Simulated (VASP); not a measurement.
# BaTiO3 (Amm2) in VASP: further runs

BaTiO3 is run at these levels: PBE; tasks: single point.

All numbers are computed with VASP 6.6.1; they aren't measurements. Logs are shortened: lines on timing, memory, paths and dates and some standing lists are left out, and cuts for length are marked.

## 1. The cell of the first run

The structure is orthorhombic, space group Amm2 (No. 38). The conventional cell has a = 4.019 Å, b = 5.684 Å, c = 5.684 Å, α = 90.00°, β = 90.00°, γ = 90.00°. Ba (site symmetry mm2) has 12 O at 2.64 to 3.04 Å and 6 Ti at 3.32 to 3.49 Å within 3.5 Å. Within 2.7 Å of Ti (site symmetry mm2) lie 6 O at 2.01 Å. O (site symmetry m) has 2 Ti at 2.01 Å and 4 Ba at 2.75 to 2.95 Å and 8 O at 2.84 Å within 3.0 Å. Within 2.7 Å of O (site symmetry mm2) lie 2 Ti at 2.01 Å and 1 Ba at 2.64 Å.

## 2. Single point, PBE (all Ba atoms moved -0.200 Å, as atom 1 along Cartesian [1 -1 0])

INCAR

```
  ALGO = Normal
  EDIFF = 1E-7
  ENCUT = 520
  GGA = PE
  ISIF = 2
  ISMEAR = 0
  LASPH = True
  LCHARG = False
  LREAL = False
  LWAVE = False
  NBANDS = 28
  NELM = 60
  PREC = Accurate
  SIGMA = 0.05
```

KPOINTS

```
k-points
0
Gamma
  8 8 8
```

POSCAR

```
BaTiO3
1.0
    4.0192501416      0.0000000000      0.0000000000
    0.0000000000      4.0192501416      0.0000000000
    0.0000000000      0.0000000000      4.0192501416
Ba Ti O
1 1 3
Direct
    0.4648139948      0.5351860052      0.5000000000
    0.0000000000      0.0000000000      0.0000000000
    0.5000000000      0.0000000000      0.0000000000
    0.0000000000      0.5000000000      0.0000000000
    0.0000000000      0.0000000000      0.5000000000
```

Potentials or basis: VASP PAW PBE potentials, release 64 (Ba_sv, Ti_sv, O).

Run with:

```bash
> cat potpaw_PBE.64/Ba_sv/POTCAR potpaw_PBE.64/Ti_sv/POTCAR potpaw_PBE.64/O/POTCAR > POTCAR
> mpirun -np 1 vasp_std > vasp.out
```

OUTCAR:

```text
EDIFF = 1E-7
   ENCUT = 520
   GGA = PE
   ISIF = 2
   ISMEAR = 0
   LASPH = True
   LREAL = False
   NELM = 60
   PREC = Accurate

 ion  position               nearest neighbor table
   1  0.465  0.535  0.500-   5 2.64   4 2.75   3 2.75   3 2.75   4 2.75   5 2.85   5 2.85   4 2.95
                             3 2.95   4 2.95   3 2.95   5 3.04   2 3.32   2 3.32   2 3.49   2 3.49
   2  0.000  0.000  0.000-   3 2.01   4 2.01   5 2.01   5 2.01   4 2.01   3 2.01   1 3.32   1 3.32
                             1 3.49   1 3.49   1 3.49   1 3.49   1 3.65   1 3.65
   3  0.500  0.000  0.000-   2 2.01   2 2.01   1 2.75   1 2.75   1 2.95   1 2.95
   4  0.000  0.500  0.000-   2 2.01   2 2.01   1 2.75   1 2.75   1 2.95   1 2.95
   5  0.000  0.000  0.500-   2 2.01   2 2.01   1 2.64   1 2.85   1 2.85   1 3.04

  LATTYP: Found a simple cubic cell.
 ALAT       =     4.0192501416

  Lattice vectors:

 A1 = (   4.0192501416,   0.0000000000,   0.0000000000)
 A2 = (   0.0000000000,   4.0192501416,   0.0000000000)
 A3 = (   0.0000000000,   0.0000000000,   4.0192501416)

Analysis of symmetry for initial positions (statically):
=====================================================================
 Subroutine PRICEL returns:
 Original cell was already a primitive cell.

 Routine SETGRP: Setting up the symmetry group for a
 simple cubic supercell.

 Subroutine GETGRP returns: Found  4 space group operations
 (whereof  4 operations were pure point group operations)
 out of a pool of 48 trial point group operations.

The static configuration has the point symmetry C_2v.

Analysis of symmetry for dynamics (positions and initial velocities):
=====================================================================
 Subroutine PRICEL returns:
 Original cell was already a primitive cell.

 Routine SETGRP: Setting up the symmetry group for a
 simple cubic supercell.

 Subroutine GETGRP returns: Found  4 space group operations
 (whereof  4 operations were pure point group operations)
 out of a pool of 48 trial point group operations.

The dynamic configuration has the point symmetry C_2v.

 Subroutine INISYM returns: Found  4 space group operations
 (whereof  4 operations are pure point group operations),
 and found     1 'primitive' translations

----------------------------------------------------------------------------------------

                                     Primitive cell

  volume of cell :      64.9285

  direct lattice vectors                    reciprocal lattice vectors
     4.019250142  0.000000000  0.000000000     0.248802629  0.000000000  0.000000000
     0.000000000  4.019250142  0.000000000     0.000000000  0.248802629  0.000000000
     0.000000000  0.000000000  4.019250142     0.000000000  0.000000000  0.248802629

  length of vectors
     4.019250142  4.019250142  4.019250142     0.248802629  0.248802629  0.248802629

  position of ions in fractional coordinates (direct lattice)
     0.464813995  0.535186005  0.500000000
     0.000000000  0.000000000  0.000000000
     0.500000000  0.000000000  0.000000000
     0.000000000  0.500000000  0.000000000
     0.000000000  0.000000000  0.500000000

  ion indices of the primitive-cell ions
   primitive index   ion index
                 1           1
                 2           2
                 3           3
                 4           4
                 5           5

----------------------------------------------------------------------------------------

 KPOINTS: k-points

Automatic generation of k-mesh.
 Grid dimensions read from file:
 generate k-points for:    8    8    8

 Generating k-lattice:

  Cartesian coordinates                     Fractional coordinates (reciprocal lattice)
     0.031100329  0.000000000  0.000000000     0.125000000  0.000000000  0.000000000
     0.000000000  0.031100329  0.000000000     0.000000000  0.125000000  0.000000000
     0.000000000  0.000000000  0.031100329     0.000000000  0.000000000  0.125000000

  Length of vectors
     0.031100329  0.031100329  0.031100329

  Shift w.r.t. Gamma in fractional coordinates (k-lattice)
     0.000000000  0.000000000  0.000000000

 Subroutine IBZKPT returns following result:
 ===========================================

 Found    105 irreducible k-points:

 Following reciprocal coordinates:
            Coordinates               Weight
  0.000000  0.000000  0.000000      1.000000
  0.125000  0.000000  0.000000      4.000000
  0.000000  0.000000  0.125000      2.000000
  0.250000  0.000000  0.000000      4.000000
  0.000000  0.000000  0.250000      2.000000
  0.375000  0.000000  0.000000      4.000000
[... 16 lines left out ...]
  0.125000  0.000000  0.500000      4.000000
  0.250000  0.250000  0.000000      2.000000
 [... further k-points ...]
   k-points           NKPTS =    105   k-points in BZ     NKDIM =    105   number of bands    NBANDS=     28
   number of dos      NEDOS =    301   number of ions     NIONS =      5
   total plane-waves  NPLWV =  27000
   dimension x,y,z NGX =    30 NGY =   30 NGZ =   30
   dimension x,y,z NGXF=    60 NGYF=   60 NGZF=   60
   ions per type =               1   1   3
   NGX,Y,Z   is equivalent  to a cutoff of  12.41, 12.41, 12.41 a.u.
   NGXF,Y,Z  is equivalent  to a cutoff of  24.82, 24.82, 24.82 a.u.
 SYSTEM =  unknown system
   PREC   = accura    normal or accurate (medium, high low for compatibility)
   ISTART =      0    job   : 0-new  1-cont  2-samecut
   ICHARG =      2    charge: 1-file 2-atom 10-const
   ISPIN  =      1    spin polarized calculation?
   LNONCOLLINEAR =      F non collinear calculations
   LSORBIT =      F    spin-orbit coupling
   LASPH  =      T    aspherical Exc in radial PAW
   ENCUT  =  520.0 eV  38.22 Ry    6.18 a.u.   7.47  7.47  7.47*2*pi/ulx,y,z
   NELM   =     60;   NELMIN=  2; NELMDL= -5     # of ELM steps
   EDIFF  = 0.1E-06   stopping-criterion for ELM
   LREAL  =      F    real-space projection
   EDIFFG = 0.1E-05   stopping-criterion for IOM
   NSW    =      0    number of steps for IOM
   IBRION =     -1    ionic relax: 0-MD 1-quasi-New 2-CG
   NFREE  =      0    steps in history (QN), initial steepest desc. (CG)
   ISIF   =      2    stress and relaxation
   ISYM   =      2    0-nonsym 1-usesym 2-fastsym
   POTIM  = 0.5000    time-step for ionic-motion
   TEBEG  =    0.0;   TEEND  =   0.0 temperature during run
   PSTRESS=    0.0 pullay stress
   NELECT =      40.0000    total number of electrons
   NUPDOWN=      -1.0000    fix difference up-down
   EMIN   =  10.00;   EMAX   =-10.00  energy-range for DOS
   EFERMI =   0.00;   METHOD = LEGACY
   ISMEAR =     0;   SIGMA  =   0.05  broadening in eV -4-tet -1-fermi 0-gaus
   EFERMI_NEDOS =   21; number of points for ismear=-14 and -15
   IALGO  =     38    algorithm
   IMIX   =      4    mixing-type and parameters
     AMIX     =   0.40;   BMIX     =  1.00
     AMIX_MAG =   1.60;   BMIX_MAG =  1.00
  volume/ion in A,a.u.               =      12.99        87.63
  Fermi-wavevector in a.u.,A,eV,Ry     =   1.392996  2.632380 26.401250  1.940437
  Thomas-Fermi vector in A             =   2.516685
   LORBIT       =      0    0 simple, 1 ext, 2 COOP (PROOUT), +10 PAW based schemes
   GGA     = PE    functional components
   LHFCALC =     F    Hartree Fock is set to
   AEXX    =    0.0000 exact exchange contribution
   IVDW    =     0    specifies the selected vdW correction
   LEPSILON=     F    determine dielectric tensor
   LRPA    =     F    only Hartree local field effects (RPA)
 non-spin polarized calculation
 Gauss-broadening in eV      SIGMA  =   0.05
  energy-cutoff  :      520.00
  volume of cell :       64.93
 maximum number of plane-waves:      1775
 NGX is ok and might be reduce to    30

 number of electron      39.9999976 magnetization

 Free energy of the ion-electron system (eV)
  ---------------------------------------------------
  ext. energy  EPLUGINS =         0.00000000
  ---------------------------------------------------
  free energy    TOTEN  =       -39.85164039 eV

  energy without entropy =      -39.85164039  energy(sigma->0) =      -39.85164039

 E-fermi :   3.9255     XC(G=0): -11.1829

 val. band max:        3.7090372847   @ k =   0.5000   0.5000   0.5000
 cond. band min:       5.4147507141   @ k =   0.0000   0.0000   0.0000
 fundamental gap:      1.7057134295
 Fermi energy:         3.9254641497

 k-point     1 :       0.0000    0.0000    0.0000
  band No.  band energies     occupation
      1     -52.9758      2.00000
      2     -29.1846      2.00000
      3     -29.1816      2.00000
      4     -29.1776      2.00000
      5     -21.0815      2.00000
      6     -13.1505      2.00000
[... 20 lines left out ...]
     27       8.9170      0.00000
     28      10.9532      0.00000

 k-point     2 :       0.1250    0.0000    0.0000
  band No.  band energies     occupation
      1     -52.9757      2.00000
      2     -29.1874      2.00000
      3     -29.1844      2.00000
      4     -29.1788      2.00000
      5     -21.0653      2.00000
      6     -13.1596      2.00000
[... 20 lines left out ...]
     27       9.2059      0.00000
     28      11.3228      0.00000

 k-point     3 :       0.0000    0.0000    0.1250
  band No.  band energies     occupation
      1     -52.9757      2.00000
      2     -29.1920      2.00000
      3     -29.1813      2.00000
      4     -29.1773      2.00000
      5     -21.0649      2.00000
      6     -13.1555      2.00000
[... 20 lines left out ...]
     27       9.1843      0.00000
     28      11.3211      0.00000

 k-point     4 :       0.2500    0.0000    0.0000
  band No.  band energies     occupation
      1     -52.9753      2.00000
      2     -29.2044      2.00000
      3     -29.1837      2.00000
      4     -29.1785      2.00000
      5     -21.0254      2.00000
      6     -13.2231      2.00000
[... 578 lines left out ...]
     27      11.5749      0.00000
     28      12.2058      0.00000

 k-point    23 :       0.1250    0.0000    0.5000
  band No.  band energies     occupation
      1     -52.9747      2.00000
      2     -29.2337      2.00000
      3     -29.1852      2.00000
      4     -29.1769      2.00000
      5     -20.9546      2.00000
      6     -13.2950      2.00000
[... 20 lines left out ...]
     27      11.5290      0.00000
     28      12.2555      0.00000

 k-point    24 :       0.2500    0.2500    0.0000
  band No.  band energies     occupation
      1     -52.9748      2.00000
      2     -29.2048      2.00000
      3     -29.2012      2.00000
      4     -29.1828      2.00000
      5     -20.9786      2.00000
      6     -13.1284      2.00000
[... 20 lines left out ...]
     27      10.9102      0.00000
     28      12.3165      0.00000

 [... further k-points ...]
[... 5 lines left out ...]
  --------------------------------------------------------------------------------------
  -------------------------------------------------------------------------------------
  Total        1.1465229      1.1465229      1.2428278     -0.4843325      0.0000000      0.0000000
  in kB       28.2916450     28.2916450     30.6680682    -11.9514076      0.0000000      0.0000000
  external PRESSURE =      29.0837861 kB  Pullay stress =       0.0000000 kB

 VOLUME and BASIS-vectors are now :
 -----------------------------------------------------------------------------
  energy-cutoff  :      520.00
  volume of cell :       64.93
      direct lattice vectors                 reciprocal lattice vectors
     4.019250142  0.000000000  0.000000000     0.248802629  0.000000000  0.000000000
     0.000000000  4.019250142  0.000000000     0.000000000  0.248802629  0.000000000
     0.000000000  0.000000000  4.019250142     0.000000000  0.000000000  0.248802629

 POSITION                                       TOTAL-FORCE (eV/Angst)
 -----------------------------------------------------------------------------------
      1.86820      2.15105      2.00963         0.954912     -0.954912      0.000000
      0.00000      0.00000      0.00000        -0.482007      0.482007      0.000000
      2.00963      0.00000      0.00000        -0.170697      0.131055      0.000000
      0.00000      2.00963      0.00000        -0.131055      0.170697      0.000000
      0.00000      0.00000      2.00963        -0.171152      0.171152      0.000000
 -----------------------------------------------------------------------------------
    total drift:                                0.000076     -0.000076      0.000000

  FREE ENERGIE OF THE ION-ELECTRON SYSTEM (eV)
  ---------------------------------------------------
  free  energy   TOTEN  =       -39.8516403874 eV

  energy  without entropy=      -39.8516403874  energy(sigma->0) =      -39.85164039
```

Wall time 85 s (1 thread of Intel Xeon 6975P-C (Granite Rapids), shared host); peak memory 0.3 GiB.

Results:

- Free energy: -39.8516 eV
- Pressure: 2.9 GPa
- Largest force: 1.350 eV/Å
- Band gap on the k mesh: 1.71 eV (least direct gap 1.85 eV)

Forces on the atoms (eV/Å):
```
Ba   0.955 -0.955  0.000
Ti  -0.482  0.482  0.000
O   -0.171  0.131  0.000
O   -0.131  0.171  0.000
O   -0.171  0.171  0.000
```

Caveat: the cell differs from its parent crystal (all Ba atoms moved -0.200 Å, as atom 1 along Cartesian [1 -1 0]); spin-orbit coupling is left out, which moves the levels of the heavy elements; forces of over 1 eV/Å act on the atoms, so gaps and moduli don't describe the material at rest.

## 3. Single point, PBE (all Ba atoms moved +0.150 Å, as atom 1 along Cartesian [1 -1 0])

INCAR

```
SYSTEM = BaTiO3
  ALGO = Normal
  EDIFF = 1E-7
  ENCUT = 520
  GGA = PE
  ISIF = 2
  ISMEAR = 0
  LASPH = .TRUE.
  LCHARG = .FALSE.
  LREAL = .FALSE.
  LWAVE = .FALSE.
  NBANDS = 28
  NELM = 100
  PREC = Accurate
  SIGMA = 0.05
```

KPOINTS

```
k-points
0
G
  8 8 8
  0 0 0
```

Edit POSCAR of step 2 so:

```diff
@@ -8,3 +8,3 @@
 Direct
-    0.4648139948      0.5351860052      0.5000000000
+    0.5263895039      0.4736104961      0.5000000000
     0.0000000000      0.0000000000      0.0000000000
```

Potentials or basis: VASP PAW PBE potentials, release 64 (Ba_sv, Ti_sv, O).

Run with:

```bash
> cat potpaw_PBE.64/Ba_sv/POTCAR potpaw_PBE.64/Ti_sv/POTCAR potpaw_PBE.64/O/POTCAR > POTCAR
> mpirun -np 1 vasp_std > vasp.out
```

It took 91 s on 1 thread of Intel Xeon 6975P-C (Granite Rapids), shared host; peak memory 0.31 GiB.

It converged, with:

* Free energy: -39.9098 eV
* Pressure: 2.4 GPa
* Largest force: 0.981 eV/Å
* Band gap on the k mesh: 1.71 eV (least direct gap 1.86 eV)

Forces in eV/Å, atoms in the order of the input:
```
Ba  -0.693  0.693  0.000
Ti   0.358 -0.358  0.000
O    0.128 -0.095  0.000
O    0.095 -0.128  0.000
O    0.112 -0.112  0.000
```

Stress tensor (GPa, compression positive):
```
 2.34 -0.67  0.00
-0.67  2.34  0.00
 0.00  0.00  2.47
```

Levels at points of the mesh, in eV from the valence-band top:
```
           k point  band 16  band 17  band 18  band 19  band 20  band 21  band 22  band 23  band 24  band 25
(0.00, 0.00, 0.00)    -1.09    -1.07    -0.17    -0.16    -0.15     1.71     1.73     1.73     3.82     3.82
(0.50, 0.00, 0.00)    -1.92    -1.81    -1.66    -0.71    -0.71     1.86     3.42     3.42     3.82     5.80
(0.00, 0.00, 0.50)    -1.98    -1.75    -1.61    -0.71    -0.69     1.87     3.41     3.42     3.83     5.81
(0.50, 0.50, 0.00)    -2.61    -1.74    -0.89    -0.86    -0.06     3.43     3.43     3.85     4.65     7.54
(0.00, 0.50, 0.50)    -2.63    -1.72    -0.87    -0.86    -0.09     3.42     3.43     3.84     4.66     7.54
(0.50, 0.50, 0.50)    -2.39    -2.37    -0.03    -0.01     0.00     4.07     4.08     4.08     6.70     6.74
```

Caveat: the cell differs from its parent crystal (all Ba atoms moved +0.150 Å, as atom 1 along Cartesian [1 -1 0]); spin-orbit coupling is left out, which moves the levels of the heavy elements.

## 4. Single point, PBE (all Ba atoms moved +0.175 Å, as atom 1 along Cartesian [1 -1 0])

INCAR

```
SYSTEM = BaTiO3
  PREC = Accurate
  ENCUT = 520
  EDIFF = 1E-6
  ISMEAR = 0
  SIGMA = 0.05
  LREAL = .False.
  LASPH = .True.
  NELM = 60
  ALGO = Normal
  ISIF = 2
  LWAVE = .False.
  LCHARG = .False.
  GGA = PE
  NBANDS = 28
```

KPOINTS

```
Automatic mesh
0
Gamma
  8 8 8
  0 0 0
```

Edit POSCAR of step 3 so:

```diff
@@ -8,3 +8,3 @@
 Direct
-    0.5263895039      0.4736104961      0.5000000000
+    0.5307877545      0.4692122455      0.5000000000
     0.0000000000      0.0000000000      0.0000000000
```

Run with:

```bash
> cat potpaw_PBE.64/Ba_sv/POTCAR potpaw_PBE.64/Ti_sv/POTCAR potpaw_PBE.64/O/POTCAR > POTCAR
> mpirun -np 1 vasp_std > vasp.out
```

It took 80 s on 1 thread of Intel Xeon 6975P-C (Granite Rapids), shared host; peak memory 0.3 GiB.

The run converged. Its results:

| Property | Result |
| --- | --- |
| Free energy | -39.8830 eV |
| Pressure | 2.6 GPa |
| Largest force | 1.162 eV/Å |
| Band gap on the k mesh | 1.71 eV (least direct gap 1.86 eV) |

Forces on the atoms (eV/Å):
```
Ba  -0.821  0.821  0.000
Ti   0.419 -0.419  0.000
O    0.149 -0.113  0.000
O    0.113 -0.149  0.000
O    0.140 -0.140  0.000
```

Stress tensor (GPa, compression positive):
```
 2.58 -0.91  0.00
-0.91  2.58  0.00
 0.00  0.00  2.77
```

Levels at points of the mesh, in eV from the valence-band top:
```tsv
k point	band 16	band 17	band 18	band 19	band 20	band 21	band 22	band 23	band 24	band 25
(0.00, 0.00, 0.00)	-1.10	-1.07	-0.18	-0.16	-0.15	1.71	1.73	1.74	3.82	3.82
(0.50, 0.00, 0.00)	-1.92	-1.80	-1.63	-0.71	-0.71	1.86	3.42	3.42	3.82	5.80
(0.00, 0.00, 0.50)	-1.99	-1.74	-1.57	-0.71	-0.69	1.87	3.40	3.42	3.83	5.80
(0.50, 0.50, 0.00)	-2.60	-1.74	-0.90	-0.85	-0.05	3.43	3.43	3.85	4.65	7.54
(0.00, 0.50, 0.50)	-2.62	-1.72	-0.86	-0.85	-0.10	3.42	3.43	3.84	4.66	7.53
(0.50, 0.50, 0.50)	-2.38	-2.36	-0.05	-0.01	0.00	4.07	4.08	4.08	6.71	6.76
```

Caveat: the cell differs from its parent crystal (all Ba atoms moved +0.175 Å, as atom 1 along Cartesian [1 -1 0]); spin-orbit coupling is left out, which moves the levels of the heavy elements; forces of over 1 eV/Å act on the atoms, so gaps and moduli don't describe the material at rest. A k mesh can miss the band edges.

## 5. Summary

| cell | gap on the mesh (eV) | pressure (GPa) | largest force (eV/Å) |
| --- | --- | --- | --- |
| as given, atomic positions A | 1.71 | 2.9 | 1.35 |
| as given, atomic positions B | 1.71 | 2.4 | 0.98 |
| as given, atomic positions C | 1.71 | 2.6 | 1.16 |

Alike in all rows: task single point; level PBE; potentials or basis VASP PAW PBE potentials, release 64 (Ba_sv, Ti_sv, O); no spin polarisation; k mesh 8 × 8 × 8; cutoff (eV) 520; smearing gaussian 0.05 eV.

Caveats: spin-orbit coupling is left out, which moves the levels of the heavy elements; forces of over 1 eV/Å act on the atoms, so gaps and moduli don't describe the material at rest (at least some runs).

Total energies depend on the potentials used, so only differences within one code and one set of settings carry meaning.
